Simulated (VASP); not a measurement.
**InSe: single point with PBEsol+D3(BJ)**

System: InSe, a sheet with vacuum.

```
Se In
1.0
     3.94998    0.00000    0.00000
    -1.97499    3.42078    0.00000
     0.00000    0.00000   34.52000
Se In
2 2
Cartesian
  1.9750 1.1403 7.0027
  1.9750 1.1403 12.3573
  0.0000 2.2805 8.3034
  0.0000 2.2805 11.0566
```

```json
{
  "Program": "VASP 6.6.1",
  "Task": "single point",
  "Functional": "PBEsol",
  "Dispersion": "D3(BJ)",
  "Potentials or basis": "VASP PAW PBE potentials, release 64 (Se, In_d)",
  "Cutoff": "400 eV",
  "k mesh": "12 × 12 × 1",
  "Occupations": "gaussian, width 0.03 eV",
  "Spin": "no spin polarisation"
}
```

```
Largest force              : 0.021 eV/Å
Band gap on the k mesh     : 1.83 eV (least direct gap 1.92 eV)
Dispersion energy per atom : -0.209 eV
```

Forces on the atoms (eV/Å):
```
Se   0.000  0.000 -0.021
Se   0.000  0.000  0.021
In   0.000  0.000  0.020
In   0.000  0.000 -0.020
```

Levels at points of the mesh, in eV from the valence-band top:
| k point | band 16 | band 17 | band 18 | band 19 | band 20 | band 21 | band 22 | band 23 |
| --- | --- | --- | --- | --- | --- | --- | --- | --- |
| (0.00, 0.00, 0.00) | -0.32 | -0.24 | -0.24 | -0.08 | 1.83 | 3.01 | 5.28 | 5.28 |
| (0.50, 0.00, 0.00) | -1.56 | -1.45 | -1.25 | -0.96 | 2.34 | 2.48 | 4.21 | 4.58 |

Run time: 8.9 min on 1 thread of Intel Xeon 8481C (shared host), peak memory 0.52 GiB.

Caveat: the PAW data sets were made with another functional, which shifts forces and pressure a little; spin-orbit coupling is left out, which moves the levels of the heavy elements.
